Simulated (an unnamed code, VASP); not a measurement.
## One calculation of K, two programs

Contents of POSCAR:

```
K
1.0
    3.8362911461      0.0000000000      0.0000000000
    0.0000000000      4.3104394900      0.0000000000
    0.0000000000      0.0000000000      4.3104394900
K
1
Direct
    0.0000000000      0.0000000000      0.0000000000
```

INCAR.step1

```
ALGO = Normal ; EDIFF = 1E-4
ENCUT = 520 ; GGA = PE
ISMEAR = 0 ; LASPH = T
LCHARG = F ; LREAL = F
LWAVE = T ; NBANDS = 10
NELM = 100 ; PREC = Accurate
SIGMA = 0.15
```

INCAR.step2

```
ALGO = Normal ; EDIFF = 1E-7
ENCUT = 520 ; ISIF = 2
ISMEAR = 0 ; ISTART = 1
LASPH = T ; LCHARG = F
LMIXTAU = T ; LREAL = F
LWAVE = F ; METAGGA = R2SCAN
NBANDS = 10 ; NELM = 100
PREC = Accurate ; SIGMA = 0.15
```

KPOINTS

```
k-points
0
Gamma
  10 10 10
```

Input for the unnamed code:

```yaml
crystal:
  lattice:
    - [3.8362911461, 0.0, 0.0]
    - [0.0, 4.31043949, 0.0]
    - [0.0, 0.0, 4.31043949]
  atoms:
    - { symbol: K, position: [0.0, 0.0, 0.0] }
basis:
  ecutwfc: 500
kpoints:
  mp_grid: { grid: [10, 10, 10] }
hamiltonian:
  xc: r2scan
scf:
  occupations: { method: gaussian, width: 0.15 }
output:
  forces: true
  stress: true
  eigenvalues: true
  write_density: true
  write_potential: true
  elf: true
  volumetric_format: npy
```

Change from the starting cell: normal strain along x -0.1100, normal strain along z +0.0000.

Alike in both runs: task single point; functional r2SCAN; k mesh 10 × 10 × 10; occupations gaussian, width 0.15 eV; no spin polarisation.

|  | VASP | unnamed code |
| --- | --- | --- |
| version | VASP 6.6.1 | unnamed code |
| potentials or method | VASP PAW PBE potentials, release 64 (K_sv) | scalar-relativistic, plane waves, PAW |
| plane-wave cutoff (eV) | 520 | 500 |
| valence electrons in the cell | 9 | 9 |

|  | VASP | unnamed code | unnamed code less VASP |
| --- | --- | --- | --- |
| gap on the k mesh at the Fermi level (eV) | none | none | - |
| pressure (GPa) | 0.4 | 0.4 | +0.02 |
| traceless stress, the component that is largest in VASP (GPa) | 1.04 | 1.04 | -0.004 |

VASP's potentials were made for PBE, not for r2SCAN. A gap of «none» marks a metal or a gap that the smearing closes.

Time and hardware:

- unnamed code: 3.2 s of wall time on 1 thread of an AMD EPYC 9R45 (Zen 5), started by `dft run input.yaml --threads 1 --pin off --max-ram 2048MiB --backend cpu --events-out ev --progress --plain --runs-dir out`.

Each time is that of a single run on a host shared with other jobs, which can slow it. A run may also have computed things that aren't shown. The unnamed code was a development build.
